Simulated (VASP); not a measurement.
# I (Pm-3m) in VASP: notebook

I is run at these levels: PBE; tasks: single point, relaxation of cell and atoms.

Program: VASP 6.6.1. These are calculated values, not measurements. Logs are shortened: lines on timing, memory, paths and dates and some standing lists are left out, and cuts for length are marked.

## Step 1: The cell of the first run

It takes space group Pm-3m (No. 221, cubic). The conventional cell has a = 3.464 Å, b = 3.464 Å, c = 3.464 Å, α = 90.00°, β = 90.00°, γ = 90.00°. I (site symmetry m-3m) has 6 I at 3.46 Å within 4.6 Å.

## Step 2: Single point, PBE

Input file INCAR:

```
SYSTEM = I
  ALGO = Normal
  EDIFF = 1E-6
  ENCUT = 520
  GGA = PE
  ISIF = 2
  ISMEAR = -1
  LASPH = .TRUE.
  LCHARG = .FALSE.
  LREAL = .FALSE.
  LWAVE = .FALSE.
  NBANDS = 10
  NELM = 80
  PREC = Accurate
  SIGMA = 0.05
```

Input file KPOINTS:

```
k-points
0
G
  13 13 13
  0 0 0
```

Input file POSCAR:

```
I
1.0
    3.4635816557      0.0000000000      0.0000000000
    0.0000000000      3.4635816557      0.0000000000
    0.0000000000      0.0000000000      3.4635816557
I
1
Direct
    0.0000000000      0.0000000000      0.0000000000
```

Potentials or basis: VASP PAW PBE potentials, release 64 (I).

Launch:

```sh
cat potpaw_PBE.64/I/POTCAR > POTCAR
mpirun -np 1 vasp_std > vasp.out
```

OUTCAR:

```text
SYSTEM = I
   EDIFF = 1E-6
   ENCUT = 520
   GGA = PE
   ISIF = 2
   ISMEAR = -1
   LASPH = .TRUE.
   LREAL = .FALSE.
   NELM = 80
   PREC = Accurate

 ion  position               nearest neighbor table
   1  0.000  0.000  0.000-

  LATTYP: Found a simple cubic cell.
 ALAT       =     3.4635816557

  Lattice vectors:

 A1 = (   3.4635816557,   0.0000000000,   0.0000000000)
 A2 = (   0.0000000000,   3.4635816557,   0.0000000000)
 A3 = (   0.0000000000,   0.0000000000,   3.4635816557)

Analysis of symmetry for initial positions (statically):
=====================================================================
 Subroutine PRICEL returns:
 Original cell was already a primitive cell.

 Routine SETGRP: Setting up the symmetry group for a
 simple cubic supercell.

 Subroutine GETGRP returns: Found 48 space group operations
 (whereof 48 operations were pure point group operations)
 out of a pool of 48 trial point group operations.

The static configuration has the point symmetry O_h .

Analysis of symmetry for dynamics (positions and initial velocities):
=====================================================================
 Subroutine PRICEL returns:
 Original cell was already a primitive cell.

 Routine SETGRP: Setting up the symmetry group for a
 simple cubic supercell.

 Subroutine GETGRP returns: Found 48 space group operations
 (whereof 48 operations were pure point group operations)
 out of a pool of 48 trial point group operations.

The dynamic configuration has the point symmetry O_h .

 Subroutine INISYM returns: Found 48 space group operations
 (whereof 48 operations are pure point group operations),
 and found     1 'primitive' translations

----------------------------------------------------------------------------------------

                                     Primitive cell

  volume of cell :      41.5505

  direct lattice vectors                    reciprocal lattice vectors
     3.463581656  0.000000000  0.000000000     0.288718471  0.000000000  0.000000000
     0.000000000  3.463581656  0.000000000     0.000000000  0.288718471  0.000000000
     0.000000000  0.000000000  3.463581656     0.000000000  0.000000000  0.288718471

  length of vectors
     3.463581656  3.463581656  3.463581656     0.288718471  0.288718471  0.288718471

  position of ions in fractional coordinates (direct lattice)
     0.000000000  0.000000000  0.000000000

  ion indices of the primitive-cell ions
   primitive index   ion index
                 1           1

----------------------------------------------------------------------------------------

 KPOINTS: k-points

Automatic generation of k-mesh.
 Grid dimensions read from file:
 generate k-points for:   13   13   13

 Generating k-lattice:

  Cartesian coordinates                     Fractional coordinates (reciprocal lattice)
     0.022209113  0.000000000  0.000000000     0.076923077  0.000000000  0.000000000
     0.000000000  0.022209113  0.000000000     0.000000000  0.076923077  0.000000000
     0.000000000  0.000000000  0.022209113     0.000000000  0.000000000  0.076923077

  Length of vectors
     0.022209113  0.022209113  0.022209113

  Shift w.r.t. Gamma in fractional coordinates (k-lattice)
     0.000000000  0.000000000  0.000000000

 Subroutine IBZKPT returns following result:
 ===========================================

 Found     84 irreducible k-points:

 Following reciprocal coordinates:
            Coordinates               Weight
  0.000000  0.000000  0.000000      1.000000
  0.076923  0.000000  0.000000      6.000000
  0.153846  0.000000  0.000000      6.000000
  0.230769  0.000000  0.000000      6.000000
  0.307692  0.000000  0.000000      6.000000
  0.384615  0.000000  0.000000      6.000000
[... 16 lines left out ...]
  0.307692  0.307692  0.000000     12.000000
  0.384615  0.307692  0.000000     24.000000
 [... further k-points ...]
   k-points           NKPTS =     84   k-points in BZ     NKDIM =     84   number of bands    NBANDS=     10
   number of dos      NEDOS =    301   number of ions     NIONS =      1
   total plane-waves  NPLWV =  21952
   dimension x,y,z NGX =    28 NGY =   28 NGZ =   28
   dimension x,y,z NGXF=    56 NGYF=   56 NGZF=   56
   ions per type =               1
   NGX,Y,Z   is equivalent  to a cutoff of  13.44, 13.44, 13.44 a.u.
   NGXF,Y,Z  is equivalent  to a cutoff of  26.88, 26.88, 26.88 a.u.
 SYSTEM =  I
   PREC   = accura    normal or accurate (medium, high low for compatibility)
   ISTART =      0    job   : 0-new  1-cont  2-samecut
   ICHARG =      2    charge: 1-file 2-atom 10-const
   ISPIN  =      1    spin polarized calculation?
   LNONCOLLINEAR =      F non collinear calculations
   LSORBIT =      F    spin-orbit coupling
   LASPH  =      T    aspherical Exc in radial PAW
   ENCUT  =  520.0 eV  38.22 Ry    6.18 a.u.   6.44  6.44  6.44*2*pi/ulx,y,z
   NELM   =     80;   NELMIN=  2; NELMDL= -5     # of ELM steps
   EDIFF  = 0.1E-05   stopping-criterion for ELM
   LREAL  =      F    real-space projection
   EDIFFG = 0.1E-04   stopping-criterion for IOM
   NSW    =      0    number of steps for IOM
   IBRION =     -1    ionic relax: 0-MD 1-quasi-New 2-CG
   NFREE  =      0    steps in history (QN), initial steepest desc. (CG)
   ISIF   =      2    stress and relaxation
   ISYM   =      2    0-nonsym 1-usesym 2-fastsym
   POTIM  = 0.5000    time-step for ionic-motion
   TEBEG  =    0.0;   TEEND  =   0.0 temperature during run
   PSTRESS=    0.0 pullay stress
   NELECT =       7.0000    total number of electrons
   NUPDOWN=      -1.0000    fix difference up-down
   EMIN   =  10.00;   EMAX   =-10.00  energy-range for DOS
   EFERMI =   0.00;   METHOD = LEGACY
   ISMEAR =    -1;   SIGMA  =   0.05  broadening in eV -4-tet -1-fermi 0-gaus
   EFERMI_NEDOS =   21; number of points for ismear=-14 and -15
   IALGO  =     38    algorithm
   IMIX   =      4    mixing-type and parameters
     AMIX     =   0.40;   BMIX     =  1.00
     AMIX_MAG =   1.60;   BMIX_MAG =  1.00
  volume/ion in A,a.u.               =      41.55       280.40
  Fermi-wavevector in a.u.,A,eV,Ry     =   0.904167  1.708628 11.123012  0.817518
  Thomas-Fermi vector in A             =   2.027581
   LORBIT       =      0    0 simple, 1 ext, 2 COOP (PROOUT), +10 PAW based schemes
   GGA     = PE    functional components
   LHFCALC =     F    Hartree Fock is set to
   AEXX    =    0.0000 exact exchange contribution
   IVDW    =     0    specifies the selected vdW correction
   LEPSILON=     F    determine dielectric tensor
   LRPA    =     F    only Hartree local field effects (RPA)
 non-spin polarized calculation
  energy-cutoff  :      520.00
  volume of cell :       41.55
 maximum number of plane-waves:      1141
 NGX is ok and might be reduce to    28
   NGX = 13   NGY = 13   NGZ = 13

 number of electron       6.9999998 magnetization

 Free energy of the ion-electron system (eV)
  ---------------------------------------------------
  ext. energy  EPLUGINS =         0.00000000
  ---------------------------------------------------
  free energy    TOTEN  =        -1.20392074 eV

  energy without entropy =       -1.19281429  energy(sigma->0) =       -1.19836751

 E-fermi :   3.2205     XC(G=0):  -8.1630

 val. band max:        3.2147386436   @ k =   0.2308   0.2308   0.0769
 cond. band min:       3.2282708492   @ k =   0.1538   0.0769   0.0000
 fundamental gap:      0.0135322056
 Fermi energy:         3.2204737071

 k-point     1 :       0.0000    0.0000    0.0000
  band No.  band energies     occupation
      1     -10.2375      2.00000
      2       3.0684      1.90881
      3       3.0684      1.90881
      4       3.0684      1.90881
      5       8.6636      0.00000
      6       9.8101      0.00000
      7       9.8101      0.00000
      8      18.9428      0.00000
      9      18.9428      0.00000
     10      18.9429      0.00000

 k-point     2 :       0.0769    0.0000    0.0000
  band No.  band energies     occupation
      1     -10.1984      2.00000
      2       2.6540      1.99998
      3       3.1015      1.83043
      4       3.1015      1.83043
      5       8.8686      0.00000
      6       9.8616      0.00000
      7      10.2216      0.00000
      8      17.9549      0.00000
      9      17.9549      0.00000
     10      18.9872      0.00000

 k-point     3 :       0.1538    0.0000    0.0000
  band No.  band energies     occupation
      1     -10.0861      2.00000
      2       1.7225      2.00000
      3       3.1955      1.24445
      4       3.1955      1.24445
      5       9.1963      0.00000
      6      10.0125      0.00000
      7      11.4071      0.00000
      8      16.7067      0.00000
      9      16.7067      0.00000
     10      18.0516      0.00000

 k-point     4 :       0.2308    0.0000    0.0000
  band No.  band energies     occupation
      1      -9.9172      2.00000
      2       0.6868      2.00000
      3       3.3342      0.18650
      4       3.3342      0.18650
      5       9.5641      0.00000
      6      10.2503      0.00000
      7      12.8901      0.00000
      8      15.5969      0.00000
      9      15.5969      0.00000
     10      17.0819      0.00000
[... 222 lines left out ...]
 k-point    22 :       0.4615    0.2308    0.0000
  band No.  band energies     occupation
      1      -9.1237      2.00000
      2      -0.9425      2.00000
      3       1.5133      2.00000
      4       3.9564      0.00000
      5       9.3188      0.00000
      6      11.5299      0.00000
      7      14.1579      0.00000
      8      14.5168      0.00000
      9      14.6685      0.00000
     10      16.7652      0.00000

 k-point    23 :       0.3077    0.3077    0.0000
  band No.  band energies     occupation
      1      -9.2138      2.00000
      2       0.2659      2.00000
      3       0.3669      2.00000
      4       3.8934      0.00000
      5       9.3457      0.00000
      6      11.2476      0.00000
      7      15.1694      0.00000
      8      15.4196      0.00000
      9      15.5643      0.00000
     10      15.6845      0.00000

 k-point    24 :       0.3846    0.3077    0.0000
  band No.  band energies     occupation
      1      -9.0394      2.00000
      2      -0.3622      2.00000
      3       0.5093      2.00000
      4       4.0236      0.00000
      5       8.6780      0.00000
      6      11.6003      0.00000
      7      14.7557      0.00000
      8      15.3856      0.00000
      9      15.7451      0.00000
     10      15.8026      0.00000

 [... further k-points ...]

------------------------ aborting loop because EDIFF is reached ----------------------------------------

  FORCE on cell =-STRESS in cart. coord.  units (eV):
  Direction    XX          YY          ZZ          XY          YZ          ZX
  --------------------------------------------------------------------------------------
  -------------------------------------------------------------------------------------
  Total       -0.0046324     -0.0046324     -0.0046324     -0.0000000     -0.0000000      0.0000000
  in kB       -0.1786252     -0.1786252     -0.1786252     -0.0000000     -0.0000000      0.0000000
  external PRESSURE =      -0.1786252 kB  Pullay stress =       0.0000000 kB

 VOLUME and BASIS-vectors are now :
 -----------------------------------------------------------------------------
  energy-cutoff  :      520.00
  volume of cell :       41.55
      direct lattice vectors                 reciprocal lattice vectors
     3.463581656  0.000000000  0.000000000     0.288718471  0.000000000  0.000000000
     0.000000000  3.463581656  0.000000000     0.000000000  0.288718471  0.000000000
     0.000000000  0.000000000  3.463581656     0.000000000  0.000000000  0.288718471

 POSITION                                       TOTAL-FORCE (eV/Angst)
 -----------------------------------------------------------------------------------
      0.00000      0.00000      0.00000         0.000000      0.000000      0.000000
 -----------------------------------------------------------------------------------
    total drift:                                0.000000      0.000000      0.000000

  FREE ENERGIE OF THE ION-ELECTRON SYSTEM (eV)
  ---------------------------------------------------
  free  energy   TOTEN  =        -1.2039207384 eV

  energy  without entropy=       -1.1928142870  energy(sigma->0) =       -1.19836751
```

Run time: 28 s. Hardware: 1 thread of Intel Xeon 8481C, shared host; peak memory 0.17 GiB.

What came out:

```
Free energy            : -1.2039 eV
Pressure               : 0.0 GPa
Band gap on the k mesh : zero (an odd number of electrons rules out a gap without spin polarisation)
```

Levels at points of the mesh, in eV from the Fermi level:
| k point | band 1 | band 2 | band 3 | band 4 | band 5 | band 6 | band 7 | band 8 |
| --- | --- | --- | --- | --- | --- | --- | --- | --- |
| (0.00, 0.00, 0.00) | -13.46 | -0.15 | -0.15 | -0.15 | 5.44 | 6.59 | 6.59 | 15.72 |

Caveat: spin-orbit coupling is left out, which moves the levels of the heavy elements; an odd number of electrons without spin polarisation forces a metal; a magnetic or distorted state may lie lower.

## Step 3: Relaxation of cell and atoms, PBE

This run uses another cell than the first one, of 20.87 Å³/atom.

Input file INCAR:

```
SYSTEM = I
PREC = Accurate ; ENCUT = 600
EDIFF = 1E-6 ; ISMEAR = -1
SIGMA = 0.05 ; LREAL = .FALSE.
LASPH = .TRUE. ; NELM = 60
ALGO = Normal ; ISIF = 3
LWAVE = .FALSE. ; LCHARG = .FALSE.
GGA = PE ; IBRION = 2
NSW = 100 ; EDIFFG = -0.005
```

Input file KPOINTS:

```
regular mesh
0
G
  13 13 13
  0 0 0
```

Input file POSCAR:

```
I
1.0
    2.7533439860      0.0000000000      0.0000000000
    0.0000000000      2.7533439860      0.0000000000
    0.0000000000      0.0000000000      2.7533439860
I
1
Direct
    0.0000000000      0.0000000000      0.0000000000
```

Potentials or basis: VASP PAW PBE potentials, release 64 (I).

Launch:

```sh
cat potpaw_PBE.64/I/POTCAR > POTCAR
mpirun -np 1 vasp_std > vasp.out
```

Run time: 57 s. Hardware: 1 thread of Intel Xeon 8481C, shared host; peak memory 0.15 GiB.

It converged, with:

| Property | Result |
| --- | --- |
| Free energy | -1.2027 eV |
| Relaxed volume | 41.47 Å³/atom |
| Relaxed cell | a = 3.461 Å, b = 3.461 Å, c = 3.461 Å, α = 90.00°, β = 90.00°, γ = 90.00° |
| Space group after relaxing (to 0.1 Å) | Pm-3m (No. 221) |
| Energy gained by relaxing | 2875.3 meV/atom |
| Ionic steps | 7 |
| Pressure after relaxing | 0.0 GPa |
| Band gap on the k mesh | zero (an odd number of electrons rules out a gap without spin polarisation) |

The path:
| step | energy change (eV) | largest force (eV/Å) | pressure (GPa) | volume (Å³) |
| --- | --- | --- | --- | --- |
| 1 | 0.0000 | 0.0000 | 78.65 | 20.87 |
| 2 | -2.4647 | 0.0000 | -2.44 | 69.65 |
| 3 | -2.8753 | 0.0000 | 0.07 | 41.36 |
| 4 | -2.8750 | 0.0000 | -0.20 | 41.86 |
| 5 | -2.8753 | 0.0000 | -0.06 | 41.58 |
| 6 | -2.8752 | 0.0000 | 0.09 | 41.33 |
| 7 | -2.8753 | 0.0000 | 0.01 | 41.47 |

Final structure:
```cif
data_structure
_symmetry_space_group_name_H-M 'P 1'
_symmetry_Int_Tables_number 1
_cell_length_a 3.4614
_cell_length_b 3.4614
_cell_length_c 3.4614
_cell_angle_alpha 90.000
_cell_angle_beta 90.000
_cell_angle_gamma 90.000
_cell_volume 41.47
loop_
_atom_site_label
_atom_site_type_symbol
_atom_site_fract_x
_atom_site_fract_y
_atom_site_fract_z
_atom_site_occupancy
I1 I 0.00000 0.00000 0.00000 1
```

Levels at points of the mesh, in eV from the Fermi level:
```tsv
k point	band 1	band 2	band 3	band 4	band 5	band 6	band 7
(0.00, 0.00, 0.00)	-13.47	-0.15	-0.15	-0.15	5.44	6.58	6.58
```

Caveat: the volume moved by over 15 % at a fixed basis, so the end points are rough; spin-orbit coupling is left out, which moves the levels of the heavy elements; an odd number of electrons without spin polarisation forces a metal; a magnetic or distorted state may lie lower.

## Step 4: Single point, PBE, non-collinear spin, zero start, spin-orbit coupling

Input file INCAR:

```
ALGO = Normal
EDIFF = 1E-6
ENCUT = 520
GGA = PE
GGA_COMPAT = F
ISIF = 2
ISMEAR = -1
LASPH = T
LCHARG = F
LORBIT = 11
LORBMOM = T
LREAL = F
LSORBIT = T
LWAVE = F
MAGMOM = 0 0 0
NBANDS = 18
NELM = 150
PREC = Accurate
SIGMA = 0.05
```

Input file KPOINTS:

```
k-points
0
Gamma
  13 13 13
```

Input file POSCAR:

```
I
1.0
    3.4635816557      0.0000000000      0.0000000000
    0.0000000000      3.4635816557      0.0000000000
    0.0000000000      0.0000000000      3.4635816557
I
1
Direct
    0.0000000000      0.0000000000      0.0000000000
```

Launch:

```sh
cat potpaw_PBE.64/I/POTCAR > POTCAR
mpirun -np 1 vasp_ncl > vasp.out
```

It took 2 min on 1 thread of Intel Xeon 8481C, shared host; peak memory 0.29 GiB.

The run converged. Its results:

- Free energy: -1.4237 eV
- Pressure: 0.5 GPa
- Net moment: 0.00 μB per cell
- Valence electrons inside the program's atomic spheres: I 4.17

Moments on the atoms (μB; x, y, z):
```
I   0.00 0.00 0.00
```

## Step 5: Summary

```tsv
task	spin	cell	cutoff (eV)	gap on the mesh (eV)	pressure (GPa)
single point	off	a = 3.464 Å, 1 atom	520	none	0.0
relaxation of cell and atoms	off	relaxed from a = 2.753 Å, 1 atom	600	none	0.0
single point	non-collinear, zero start, SOC	a = 3.464 Å, 1 atom	520	-	0.5
```

Alike in all rows: level PBE; potentials or basis VASP PAW PBE potentials, release 64 (I); k mesh 13 × 13 × 13; smearing fermi-dirac 0.05 eV.

Caveats: spin-orbit coupling is left out, which moves the levels of the heavy elements (at least some runs); an odd number of electrons without spin polarisation forces a metal (at least some runs); a magnetic or distorted state may lie lower (at least some runs); the volume moved by over 15 % at a fixed basis, so the end points are rough (at least some runs).

Total energies depend on the potentials used, so only differences within one code and one set of settings carry meaning.
